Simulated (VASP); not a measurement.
# TiO2 (R-3m) in VASP: a series of runs

TiO2 is run at these levels: PBEsol; tasks: single point, relaxation of cell and atoms.

All numbers are computed with VASP 6.6.1; they aren't measurements. Logs are shortened: lines on timing, memory, paths and dates and some standing lists are left out, and cuts for length are marked.

### Step 1. The cell of the first run

It takes space group R-3m (No. 166, trigonal). Conventional cell: a = 2.947 Å, b = 2.947 Å, c = 14.565 Å, α = 90.00°, β = 90.00°, γ = 120.00°. Within 2.6 Å of Ti (site symmetry -3m) lie 6 O at 1.95 Å. Within 2.6 Å of O (site symmetry 3m) lie 3 Ti at 1.95 Å and 3 O at 2.57 Å.

### Step 2. Single point, PBEsol

Contents of INCAR:

```
  PREC = Accurate
  ENCUT = 520
  EDIFF = 1E-6
  ISMEAR = 0
  SIGMA = 0.01
  LREAL = F
  LASPH = T
  NELM = 100
  ALGO = Normal
  ISIF = 2
  LWAVE = F
  LCHARG = F
  GGA = PS
  NBANDS = 19
```

Contents of KPOINTS:

```
regular mesh
0
Gamma
  5 5 5
```

Contents of POSCAR:

```
TiO2
1.0
    1.4736295089      0.8507992346      4.8551649569
   -1.4736295089      0.8507992346      4.8551649569
    0.0000000000     -1.7016019463      4.8551643476
Ti O
1 2
Direct
    0.0000000000      0.0000000000      0.0000000000
    0.6006614260      0.6006614260      0.6006614260
    0.3993385740      0.3993385740      0.3993385740
```

Potentials or basis: VASP PAW PBE potentials, release 64 (Ti_sv, O).

Run with:

```bash
cat potpaw_PBE.64/Ti_sv/POTCAR potpaw_PBE.64/O/POTCAR > POTCAR
mpirun -np 1 vasp_std > vasp.out
```

OUTCAR:

```text
PREC = Accurate
   ENCUT = 520
   EDIFF = 1E-6
   ISMEAR = 0
   LREAL = F
   LASPH = T
   NELM = 100
   ISIF = 2
   GGA = PS

 ion  position               nearest neighbor table
   1  0.000  0.000  0.000-   2 1.95   3 1.95   2 1.95   2 1.95   3 1.95   3 1.95
   2  0.601  0.601  0.601-   1 1.95   1 1.95   1 1.95
   3  0.399  0.399  0.399-   1 1.95   1 1.95   1 1.95

  LATTYP: Found a trigonal (rhomboedric) cell.
 ALAT       =     5.1447128225
 COS(alpha) =     0.8359091594

  Lattice vectors:

 A1 = (   1.4736295089,   0.8507992346,   4.8551649569)
 A2 = (  -1.4736295089,   0.8507992346,   4.8551649569)
 A3 = (   0.0000000000,  -1.7016019463,   4.8551643476)

Analysis of symmetry for initial positions (statically):
=====================================================================
 Subroutine PRICEL returns:
 Original cell was already a primitive cell.

 Routine SETGRP: Setting up the symmetry group for a
 trigonal (rhombohedral) supercell.

 Subroutine GETGRP returns: Found 12 space group operations
 (whereof 12 operations were pure point group operations)
 out of a pool of 12 trial point group operations.

The static configuration has the point symmetry D_3d.

Analysis of symmetry for dynamics (positions and initial velocities):
=====================================================================
 Subroutine PRICEL returns:
 Original cell was already a primitive cell.

 Routine SETGRP: Setting up the symmetry group for a
 trigonal (rhombohedral) supercell.

 Subroutine GETGRP returns: Found 12 space group operations
 (whereof 12 operations were pure point group operations)
 out of a pool of 12 trial point group operations.

The dynamic configuration has the point symmetry D_3d.

 Subroutine INISYM returns: Found 12 space group operations
 (whereof 12 operations are pure point group operations),
 and found     1 'primitive' translations

----------------------------------------------------------------------------------------

                                     Primitive cell

  volume of cell :      36.5234

  direct lattice vectors                    reciprocal lattice vectors
     1.473629509  0.850799235  4.855164957     0.339298309  0.195893953  0.068655458
    -1.473629509  0.850799235  4.855164957    -0.339298309  0.195893953  0.068655458
     0.000000000 -1.701601946  4.855164348     0.000000000 -0.391787956  0.068655318

  length of vectors
     5.144712822  5.144712822  5.144712822     0.397757910  0.397757910  0.397757910

  position of ions in fractional coordinates (direct lattice)
     0.000000000  0.000000000  0.000000000
     0.600661426  0.600661426  0.600661426
     0.399338574  0.399338574  0.399338574

  ion indices of the primitive-cell ions
   primitive index   ion index
                 1           1
                 2           2
                 3           3

----------------------------------------------------------------------------------------

 KPOINTS: regular mesh

Automatic generation of k-mesh.
 Grid dimensions read from file:
 generate k-points for:    5    5    5

 Generating k-lattice:

  Cartesian coordinates                     Fractional coordinates (reciprocal lattice)
     0.067859662  0.039178791  0.013731092     0.200000000  0.000000000  0.000000000
    -0.067859662  0.039178791  0.013731092     0.000000000  0.200000000  0.000000000
     0.000000000 -0.078357591  0.013731064    -0.000000000 -0.000000000  0.200000000

  Length of vectors
     0.079551582  0.079551582  0.079551582

  Shift w.r.t. Gamma in fractional coordinates (k-lattice)
     0.000000000  0.000000000  0.000000000

 Subroutine IBZKPT returns following result:
 ===========================================

 Found     19 irreducible k-points:

 Following reciprocal coordinates:
            Coordinates               Weight
  0.000000  0.000000  0.000000      1.000000
  0.200000  0.000000  0.000000      6.000000
  0.400000 -0.000000  0.000000      6.000000
  0.200000  0.200000  0.000000      6.000000
  0.400000  0.200000  0.000000     12.000000
 -0.400000  0.200000  0.000000     12.000000
[... 11 lines left out ...]
  0.400000  0.400000  0.400000      2.000000
 -0.400000  0.400000  0.400000      6.000000
   k-points           NKPTS =     19   k-points in BZ     NKDIM =     19   number of bands    NBANDS=     19
   number of dos      NEDOS =    301   number of ions     NIONS =      3
   total plane-waves  NPLWV =  64000
   dimension x,y,z NGX =    40 NGY =   40 NGZ =   40
   dimension x,y,z NGXF=    80 NGYF=   80 NGZF=   80
   ions per type =               1   2
   NGX,Y,Z   is equivalent  to a cutoff of  12.93, 12.93, 12.93 a.u.
   NGXF,Y,Z  is equivalent  to a cutoff of  25.85, 25.85, 25.85 a.u.
 SYSTEM =  unknown system
   PREC   = accura    normal or accurate (medium, high low for compatibility)
   ISTART =      0    job   : 0-new  1-cont  2-samecut
   ICHARG =      2    charge: 1-file 2-atom 10-const
   ISPIN  =      1    spin polarized calculation?
   LNONCOLLINEAR =      F non collinear calculations
   LSORBIT =      F    spin-orbit coupling
   LASPH  =      T    aspherical Exc in radial PAW
   ENCUT  =  520.0 eV  38.22 Ry    6.18 a.u.   9.57  9.57  9.57*2*pi/ulx,y,z
   NELM   =    100;   NELMIN=  2; NELMDL= -5     # of ELM steps
   EDIFF  = 0.1E-05   stopping-criterion for ELM
   LREAL  =      F    real-space projection
   EDIFFG = 0.1E-04   stopping-criterion for IOM
   NSW    =      0    number of steps for IOM
   IBRION =     -1    ionic relax: 0-MD 1-quasi-New 2-CG
   NFREE  =      0    steps in history (QN), initial steepest desc. (CG)
   ISIF   =      2    stress and relaxation
   ISYM   =      2    0-nonsym 1-usesym 2-fastsym
   POTIM  = 0.5000    time-step for ionic-motion
   TEBEG  =    0.0;   TEEND  =   0.0 temperature during run
   PSTRESS=    0.0 pullay stress
   NELECT =      24.0000    total number of electrons
   NUPDOWN=      -1.0000    fix difference up-down
   EMIN   =  10.00;   EMAX   =-10.00  energy-range for DOS
   EFERMI =   0.00;   METHOD = LEGACY
   ISMEAR =     0;   SIGMA  =   0.01  broadening in eV -4-tet -1-fermi 0-gaus
   EFERMI_NEDOS =   21; number of points for ismear=-14 and -15
   IALGO  =     38    algorithm
   IMIX   =      4    mixing-type and parameters
     AMIX     =   0.40;   BMIX     =  1.00
     AMIX_MAG =   1.60;   BMIX_MAG =  1.00
  volume/ion in A,a.u.               =      12.17        82.16
  Fermi-wavevector in a.u.,A,eV,Ry     =   1.423273  2.689596 27.561399  2.025706
  Thomas-Fermi vector in A             =   2.543888
   LORBIT       =      0    0 simple, 1 ext, 2 COOP (PROOUT), +10 PAW based schemes
   GGA     = PS    functional components
   LHFCALC =     F    Hartree Fock is set to
   AEXX    =    0.0000 exact exchange contribution
   IVDW    =     0    specifies the selected vdW correction
   LEPSILON=     F    determine dielectric tensor
   LRPA    =     F    only Hartree local field effects (RPA)
 non-spin polarized calculation
 Gauss-broadening in eV      SIGMA  =   0.01
  energy-cutoff  :      520.00
  volume of cell :       36.52
 maximum number of plane-waves:      1011
 NGX is ok and might be reduce to    40

 number of electron      24.0000000 magnetization

 Free energy of the ion-electron system (eV)
  ---------------------------------------------------
  ext. energy  EPLUGINS =         0.00000000
  ---------------------------------------------------
  free energy    TOTEN  =       -27.61945148 eV

  energy without entropy =      -27.61945148  energy(sigma->0) =      -27.61945148

 E-fermi :   2.5135     XC(G=0): -10.4011

 val. band max:        2.4187043276   @ k =   0.2000   0.0000   0.0000
 cond. band min:       4.9763097364   @ k =   0.0000   0.0000   0.0000
 fundamental gap:      2.5576054088
 Fermi energy:         2.5134671085

 k-point     1 :       0.0000    0.0000    0.0000
  band No.  band energies     occupation
      1     -53.7663      2.00000
      2     -30.1599      2.00000
      3     -29.8427      2.00000
      4     -29.8427      2.00000
      5     -15.3305      2.00000
      6     -13.3072      2.00000
[... 11 lines left out ...]
     18      10.0416      0.00000
     19      13.9524      0.00000

 k-point     2 :       0.2000    0.0000    0.0000
  band No.  band energies     occupation
      1     -53.7360      2.00000
      2     -30.1141      2.00000
      3     -30.0822      2.00000
      4     -29.8889      2.00000
      5     -14.8113      2.00000
      6     -13.5853      2.00000
[... 11 lines left out ...]
     18      11.4019      0.00000
     19      15.6466      0.00000

 k-point     3 :       0.4000   -0.0000    0.0000
  band No.  band energies     occupation
      1     -53.6866      2.00000
      2     -30.4712      2.00000
      3     -30.0155      2.00000
      4     -29.9628      2.00000
      5     -14.2902      2.00000
      6     -13.6468      2.00000
[... 11 lines left out ...]
     18      13.4768      0.00000
     19      15.8992      0.00000

 k-point     4 :       0.2000    0.2000    0.0000
  band No.  band energies     occupation
      1     -53.7360      2.00000
      2     -30.1140      2.00000
      3     -30.0823      2.00000
      4     -29.8889      2.00000
      5     -14.8079      2.00000
      6     -13.5897      2.00000
[... 297 lines left out ...]
     18      13.7518      0.00000
     19      15.6563      0.00000

 k-point    18 :       0.4000    0.4000    0.4000
  band No.  band energies     occupation
      1     -53.7663      2.00000
      2     -30.1609      2.00000
      3     -29.8427      2.00000
      4     -29.8427      2.00000
      5     -15.2436      2.00000
      6     -13.4403      2.00000
[... 11 lines left out ...]
     18      11.4442      0.00000
     19      13.0620      0.00000

 k-point    19 :      -0.4000    0.4000    0.4000
  band No.  band energies     occupation
      1     -53.7360      2.00000
      2     -30.1147      2.00000
      3     -30.0823      2.00000
      4     -29.8889      2.00000
      5     -14.7225      2.00000
      6     -13.6994      2.00000
[... 11 lines left out ...]
     18      12.6201      0.00000
     19      14.2612      0.00000

------------------------ aborting loop because EDIFF is reached ----------------------------------------

  FORCE on cell =-STRESS in cart. coord.  units (eV):
  Direction    XX          YY          ZZ          XY          YZ          ZX
  --------------------------------------------------------------------------------------
  -------------------------------------------------------------------------------------
  Total        0.6518018      0.6518018      0.5298834      0.0000000      0.0000000      0.0000000
  in kB       28.5926860     28.5926860     23.2444718      0.0000000      0.0000013      0.0000000
  external PRESSURE =      26.8099479 kB  Pullay stress =       0.0000000 kB

 VOLUME and BASIS-vectors are now :
 -----------------------------------------------------------------------------
  energy-cutoff  :      520.00
  volume of cell :       36.52
      direct lattice vectors                 reciprocal lattice vectors
     1.473629509  0.850799235  4.855164957     0.339298309  0.195893953  0.068655458
    -1.473629509  0.850799235  4.855164957    -0.339298309  0.195893953  0.068655458
     0.000000000 -1.701601946  4.855164348     0.000000000 -0.391787956  0.068655318

 POSITION                                       TOTAL-FORCE (eV/Angst)
 -----------------------------------------------------------------------------------
      0.00000      0.00000      0.00000         0.000000      0.000000      0.000000
      0.00000     -0.00000      8.74893         0.000000      0.000000     -0.061223
      0.00000     -0.00000      5.81656         0.000000     -0.000000      0.061223
 -----------------------------------------------------------------------------------
    total drift:                                0.000000      0.000000      0.000000

  FREE ENERGIE OF THE ION-ELECTRON SYSTEM (eV)
  ---------------------------------------------------
  free  energy   TOTEN  =       -27.6194514824 eV

  energy  without entropy=      -27.6194514824  energy(sigma->0) =      -27.61945148
```

It took 24 s on 1 thread of AMD EPYC 9R45 (Zen 5), shared host; peak memory 0.19 GiB.

Results:

| Quantity | Value |
| --- | --- |
| Free energy | -27.6195 eV |
| Pressure | 2.7 GPa |
| Largest force | 0.061 eV/Å |
| Band gap on the k mesh | 2.56 eV (least direct gap 2.90 eV) |

Forces in eV/Å, atoms in the order of the input:
```
Ti   0.000  0.000  0.000
O    0.000  0.000 -0.061
O    0.000  0.000  0.061
```

Levels at points of the mesh, in eV from the valence-band top:
```
           k point  band 10  band 11  band 12  band 13  band 14  band 15
(0.00, 0.00, 0.00)    -0.42    -0.42    -0.34     2.56     2.56     4.30
```

Caveat: the k points lie up to 0.50 Å⁻¹ apart; the PAW data sets were made with another functional, which shifts forces and pressure a little. A k mesh can miss the band edges.

### Step 3. Single point, PBEsol

This run uses another cell than the first one, of 14.84 Å³/atom.

Contents of INCAR:

```
SYSTEM = TiO2
PREC = Accurate ; ENCUT = 520
EDIFF = 1E-7 ; ISMEAR = 0
SIGMA = 0.01 ; LREAL = .FALSE.
LASPH = .TRUE. ; NELM = 60
ALGO = Normal ; ISIF = 2
LWAVE = .FALSE. ; LCHARG = .FALSE.
GGA = PS ; NBANDS = 19
```

Contents of KPOINTS:

```
regular mesh
0
G
  5 5 5
  0 0 0
```

Contents of POSCAR:

```
TiO2
1.0
    1.4794842398      0.8541792224      5.8716978715
   -1.4794842398      0.8541792224      5.8716978715
    0.0000000000     -1.7083626499      5.8716972598
Ti O
1 2
Direct
    0.0000000000      0.0000000000      0.0000000000
    0.6122053122      0.6122053122      0.6122053122
    0.3877946878      0.3877946878      0.3877946878
```

Potentials or basis: VASP PAW PBE potentials, release 64 (Ti_sv, O).

Run with:

```bash
cat potpaw_PBE.64/Ti_sv/POTCAR potpaw_PBE.64/O/POTCAR > POTCAR
mpirun -np 1 vasp_std > vasp.out
```

It took 47 s on 1 thread of AMD EPYC 9R45 (Zen 5), shared host; peak memory 0.26 GiB.

Results (log left out):

```yaml
Free_energy: -27.6455 eV
Pressure: 0.6 GPa
Largest_force: 0.064 eV/Å
Band_gap_on_the_k_mesh: 2.79 eV (least direct gap 2.91 eV)
```

Forces in eV/Å, atoms in the order of the input:
```
Ti   0.000  0.000  0.000
O    0.000  0.000 -0.064
O    0.000  0.000  0.064
```

Stress tensor (GPa, compression positive):
```
0.70 0.00 0.00
0.00 0.70 0.00
0.00 0.00 0.28
```

Levels at points of the mesh, in eV from the valence-band top:
```csv
k point,band 10,band 11,band 12,band 13,band 14,band 15
"(0.00, 0.00, 0.00)",-0.52,-0.13,-0.13,2.79,2.79,4.57
```

Caveat: the k points lie up to 0.50 Å⁻¹ apart; the PAW data sets were made with another functional, which shifts forces and pressure a little.

(Part 1 of 2 ends here.)
